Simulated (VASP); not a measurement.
Here is a VASP 6.6.1 calculation.

INCAR

```
ALGO = Normal
EDIFF = 1E-6
ENCUT = 520
GGA = PE
GGA_COMPAT = F
ISIF = 2
ISMEAR = -1
ISPIN = 2
LASPH = T
LCHARG = F
LORBIT = 11
LREAL = Auto
LWAVE = F
MAGMOM = 0.02 0 0 0 0 0.01 0 0.01 0.03 0.01 0 0 0.17 0 0 0 0.05 0 0 0 0 0 0 0.01 0 0 0.01 0.01 0.01 0.01 0.01
NBANDS = 86
NELM = 200
NUPDOWN = 1.0
PREC = Accurate
SIGMA = 0.01
```

The input KPOINTS:

```
Automatic mesh
0
Gamma
  1 1 1
  0.25 0.25 0.25
```

File POSCAR:

```
B16N15
1.0
   -3.6241103800      3.6241103800     -3.6241103800
    3.6241103800      3.6241103800      3.6241103800
    3.6241103800     -3.6241103800     -3.6241103800
B N
16 15
Direct
    0.0032196867      0.0034975480      0.0033660675
   -0.0029114731      0.2514842001      0.7492398728
    0.0031500144      0.4996409629      0.4995085166
   -0.0028208302      0.7477103940      0.2454726558
    0.2512183418      0.0017543616      0.7535543109
    0.2411524232      0.2342976375      0.4995312808
    0.2512078564      0.4978837041      0.2497800577
    0.2529607004      0.7537511868      0.0033688268
    0.4837405090     -0.0083427371      0.4995112759
    0.5165554588      0.2670724394      0.2568084033
    0.4993571691      0.4996369619     -0.0043398237
    0.5009445932      0.7476251317      0.7492532554
    0.7473632743      0.0017531199      0.2497786781
    0.7490955615      0.2498965001     -0.0043501710
    0.7592374987      0.5097788992      0.7422015938
    0.7491140488      0.7536787552      0.4995173464
   -0.0038126598     -0.0030888960      0.2482711357
    0.0001465187      0.2506860732     -0.0004975014
    0.0041394986      0.5034402401      0.7497015033
    0.0001776988      0.7507010589      0.4995150010
    0.2561392736      0.0066736378      0.0112005419
    0.2474208581      0.2481530378      0.7507576246
    0.2558716217      0.4947222386      0.4995178982
    0.2463617016      0.7467004909      0.2482639615
    0.4976050150     -0.0020485027      0.7507576246
    0.5027091642      0.5044671128      0.2493246356
    0.5001522608      0.7506890560     -0.0004875679
    0.7441882882      0.0063993636      0.4995119657
    0.7539435099      0.2532443562      0.2493152540
    0.7444482141      0.4949874071     -0.0121714008
    0.7529013231      0.7546716886      0.7497059182
```

Potentials or basis: VASP PAW PBE potentials, release 64 (B, N).

The run is started by

```bash
$ cat potpaw_PBE.64/B/POTCAR potpaw_PBE.64/N/POTCAR > POTCAR
$ mpirun -np 1 vasp_std > vasp.out
```

**Question.** Predict the pressure.

**Answer.** -1.6 GPa.

**Question.** What does it give for the largest force?

**Answer.** 0.026 eV/Å.

Stress tensor (GPa, compression positive):
```
-5.34  0.00 -0.01
 0.00  6.02  0.00
-0.01  0.00 -5.34
```

Caveat: the k points lie up to 1.23 Å⁻¹ apart, too coarse for converged energies, forces and pressures; the total moment is fixed, so each spin has its own Fermi level and the state may be an excited one.

Time and hardware: the PBE single point behind this (31 atoms in its input) took 3.7 min of wall time on one MPI rank of Intel Xeon 8481C. The host was shared with other jobs.
